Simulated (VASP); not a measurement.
Wanted: the native input for a VASP 6.6.1 run.

```
Task                   : single point
Functional             : PBE
Potentials or basis    : VASP PAW PBE potentials, release 64 (Ni, F)
Cutoff                 : 520 eV
k mesh                 : 6 × 6 × 4
Occupations            : gaussian, width 0.1 eV
Spin                   : collinear spin, ferromagnetic start
Starting moments       : [2.0, 2.0, 2.0, 0.0, 0.0] μB
Dipole correction      : no
Further INCAR settings : ALGO = Normal; EDIFF = 1e-07; NBANDS = 34
```

The structure of Ni3F2 lies in POSCAR:

```
Ni3F2
1.0
    3.3194695048      0.0000000000      0.0000000000
   -1.6597347524      2.8747449182      0.0000000000
    0.0000000000      0.0000000000      5.1645553462
Ni F
3 2
Direct
    0.0000000000      0.0000000000      0.0000000000
    0.3333333333      0.6666666667      0.6450000000
    0.6666666667      0.3333333333      0.3550000000
    0.3333333333      0.6666666667      0.2450000000
    0.6666666667      0.3333333333      0.7550000000
```

These files were run (other wordings do the same):

INCAR

```
PREC = Accurate
ENCUT = 520
EDIFF = 1E-7
ISMEAR = 0
SIGMA = 0.1
LREAL = False
LASPH = True
NELM = 150
ALGO = Normal
ISIF = 2
LWAVE = False
LCHARG = False
ISPIN = 2
MAGMOM = 2 2 2 0 0
LORBIT = 11
LMAXMIX = 4
GGA = PE
NBANDS = 34
```

KPOINTS

```
regular mesh
0
Gamma
  6 6 4
```

Potentials or basis: VASP PAW PBE potentials, release 64 (Ni, F).

The run is started by

```bash
$ cat potpaw_PBE.64/Ni/POTCAR potpaw_PBE.64/F/POTCAR > POTCAR
$ mpirun -np 1 vasp_std > vasp.out
```

It gave:

```
Pressure                                              : 35.2 GPa
Largest force                                         : 1.936 eV/Å
Net moment                                            : 2.90 μB per cell
Site moments                                          : Ni +0.91, +0.93 (each value once); F +0.08 μB
Valence electrons inside the program's atomic spheres : Ni 9.02, 9.25 (each value once); F 6.08
```

Caveat: the k points lie up to 0.36 Å⁻¹ apart; forces of over 1 eV/Å act on the atoms, so gaps and moduli don't describe the material at rest.

Wall time 2.7 min on 1 thread of Intel(R) Xeon(R) 6975P-C (Granite Rapids), with other jobs on the host, peak memory 0.23 GiB.
